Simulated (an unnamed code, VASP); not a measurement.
# Two plane-wave programs on Ge3Pt

```
Ge Pt
1.0
     4.61992    0.00000    0.00000
     0.00000    4.61992    0.00000
     0.00000    0.00000    4.61992
Ge Pt
3 1
Direct
  0.50000 0.50000 0.00000
  0.50000 0.00000 0.50000
  0.00000 0.50000 0.50000
  0.00000 0.00000 0.00000
```

Change from the starting cell: species swapped into the LiMg3 type (Pm-3m, No. 221).

Alike in both runs: task relaxation of cell and atoms; functional PBE; k mesh 4 × 4 × 4; occupations gaussian, width 0.1 eV; no spin polarisation.

```csv
,VASP,unnamed code
version,VASP 6.6.1,unnamed code
potentials or method,"VASP PAW PBE potentials, release 64 (Ge_d, Pt), cutoff 600 eV","scalar-relativistic, plane waves, PAW"
valence electrons in the cell,52,60
```

|  | VASP | unnamed code | unnamed code less VASP |
| --- | --- | --- | --- |
| gap on the k mesh at the Fermi level, each at its own relaxed structure (eV) | none | none | - |
| relaxed volume (Å³/atom) | 17.84 | 17.84 | -0.006 |
| relaxed cell length with the largest relative difference (Å) | 4.148 | 4.148 | -0.0005 |

A gap of «none» marks a metal or a gap that the smearing closes. VASP's potentials hold 52 valence electrons a cell and the unnamed code's 60, so a difference there can come from the potentials and not from the codes.

Neither program's run includes spin-orbit coupling. Noted on VASP's run: the volume moved by over 15 %.

Run times:

|  | VASP | unnamed code |
| --- | --- | --- |
| wall time | not given | 32 s |
| run on | 1 core | 1 thread |
| processor | Intel Xeon Platinum 8488C (Sapphire Rapids) | Intel Xeon at 2.5 GHz (Skylake/Cascade Lake) |
| launch command | `mpirun -np 1 vasp_std > vasp.out` | `dft run input.yaml --threads 1 --pin off --max-ram 2560MiB --backend cpu --events-out ev --progress --plain --runs-dir out` |

Each run was timed once on a host shared with other jobs, which can slow it. The unnamed code's time covers its whole relaxation, of 6 steps. The unnamed code was a development build. These times show the scale of the cost.
